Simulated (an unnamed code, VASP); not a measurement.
## LiCaO in VASP and in the unnamed code

INCAR

```
SYSTEM = LiCaO
PREC = Accurate
ENCUT = 520
EDIFF = 1E-6
ISMEAR = 0
SIGMA = 0.1
LREAL = .FALSE.
LASPH = .TRUE.
NELM = 150
ALGO = Normal
ISIF = 2
LWAVE = .FALSE.
LCHARG = .FALSE.
ISPIN = 2
MAGMOM = 0 0 0 0 1 1
LORBIT = 11
GGA = PE
NBANDS = 32
```

File KPOINTS:

```
Automatic mesh
0
G
  4 4 4
  0 0 0
```

File POSCAR:

```
LiCaO
1.0
    4.4807721192      0.0000000000      0.0000000000
    0.0000000000      4.4807721192      0.0000000000
    0.0000000000      0.0000000000      7.3880040385
Li Ca O
2 2 2
Direct
    0.5000000000      0.5000000000      0.5000000000
    0.0000000000      0.0000000000      0.5000000000
    0.0000000000      0.0000000000      0.0000000000
    0.5000000000      0.5000000000      0.0000000000
    0.5000000000      0.0000000000      0.9418961481
    0.0000000000      0.5000000000      0.0581038519
```

Input for the unnamed code:

```yaml
crystal:
  lattice:
    - [4.4807721192, 0.0, 0.0]
    - [0.0, 4.4807721192, 0.0]
    - [0.0, 0.0, 7.3880040385]
  atoms:
    - { symbol: Li, position: [0.5, 0.5, 0.5] }
    - { symbol: Li, position: [0.0, 0.0, 0.5] }
    - { symbol: Ca, position: [0.0, 0.0, 0.0] }
    - { symbol: Ca, position: [0.5, 0.5, 0.0] }
    - { symbol: O, position: [0.5, 0.0, 0.9418961481], spin: 1.0 }
    - { symbol: O, position: [0.0, 0.5, 0.0581038519], spin: 1.0 }
basis:
  ecutwfc: 420
kpoints:
  mp_grid: { grid: [4, 4, 4] }
hamiltonian:
  xc: pbe
scf:
  occupations: { method: gaussian, width: 0.1 }
  lower_state_search: "off"
output:
  forces: true
  stress: true
  eigenvalues: true
  populations: true
magnetization:
  spin_polarized: true
```

Alike in both runs: task single point; functional PBE; k mesh 4 × 4 × 4; occupations gaussian, width 0.1 eV; collinear spin.

|  | VASP | unnamed code |
| --- | --- | --- |
| version | VASP 6.6.1 | unnamed code |
| potentials or method | VASP PAW PBE potentials, release 64 (Li_sv, Ca_sv, O) | scalar-relativistic, plane waves, PAW |
| plane-wave cutoff (eV) | 520 | 420 |
| valence electrons in the cell | 38 | 38 |

```csv
,VASP,unnamed code,unnamed code less VASP
gap on the k mesh at the Fermi level (eV),none,none,-
rms of the force components (eV/Å),0.011,0.001,-0.0096
net moment per atom (μB),0.06,0.06,+0.001
size of the moment on the site where the two differ most (μB),0.01,0.07,+0.056
```

Site moments also hang on the region over which each program counts them. Atom by atom the forces differ by 0.012 eV/Å (rms over components). A gap of «none» marks a metal or a gap that the smearing closes.

Noted on VASP's run: the cutoff is under 1.25 times that of the potentials, so the pressure is a little rough.

How long it took:

|  | VASP | unnamed code |
| --- | --- | --- |
| wall time | not given | 19 s |
| run on | 1 core | 1 thread |
| processor | virtual AMD Turin | Arm Neoverse V1 |
| launch command | `mpirun -np 1 vasp_std > vasp.out` | `dft run input.yaml --threads 1 --pin off --max-ram 2048MiB --backend cpu --events-out ev --progress --plain --runs-dir out` |

Each run was timed once on a host shared with other jobs, which can slow it. A time includes anything else that the run computed. The unnamed code was a development build.
